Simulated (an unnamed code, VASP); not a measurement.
KBr: VASP beside the unnamed code

```xyz
4
Lattice="4.5476 0.0000 0.0000 -2.2738 3.9384 0.0000 0.0000 0.0000 7.9422" Properties=species:S:1:pos:R:3 pbc="T T T"
K     0.0000    0.0000    0.0000
K     0.0000    0.0000    3.9711
Br    0.0000    2.6256    1.9855
Br    2.2738    1.3128    5.9566
```

Alike in both runs: task single point; functional PBE; k mesh 6 × 6 × 4; no spin polarisation.

```csv
,VASP,unnamed code
version,VASP 6.6.1,unnamed code
potentials or method,"VASP PAW PBE potentials, release 64 (K_sv, Br)","plane waves, PAW"
plane-wave cutoff (eV),520,420
occupations,"gaussian, width 0.01 eV",fixed
valence electrons in the cell,32,32
```

|  | VASP | unnamed code | unnamed code less VASP |
| --- | --- | --- | --- |
| gap on the k mesh at the Fermi level (eV) | 4.40 | 4.41 | +0.002 |
| pressure (GPa) | 1.0 | 0.9 | -0.04 |
| traceless stress, the component that is largest in VASP (GPa) | 0.12 | 0.12 | -0.005 |

Cost of the runs:

|  | VASP | unnamed code |
| --- | --- | --- |
| wall time | not given | 2.2 s |
| run on | 1 core | 2 threads |
| processor | Intel Xeon 6975P-C (Granite Rapids) | Arm Neoverse V1 |
| launch command | `mpirun -np 1 vasp_std > vasp.out` | `dft run input.yaml --threads 2 --pin off --max-ram 2764MiB --backend cpu --events-out ev --progress --plain --runs-dir out` |

Each time is that of a single run on a host shared with other jobs, which can slow it. A run may also have computed things that aren't shown. The unnamed code was a development build.
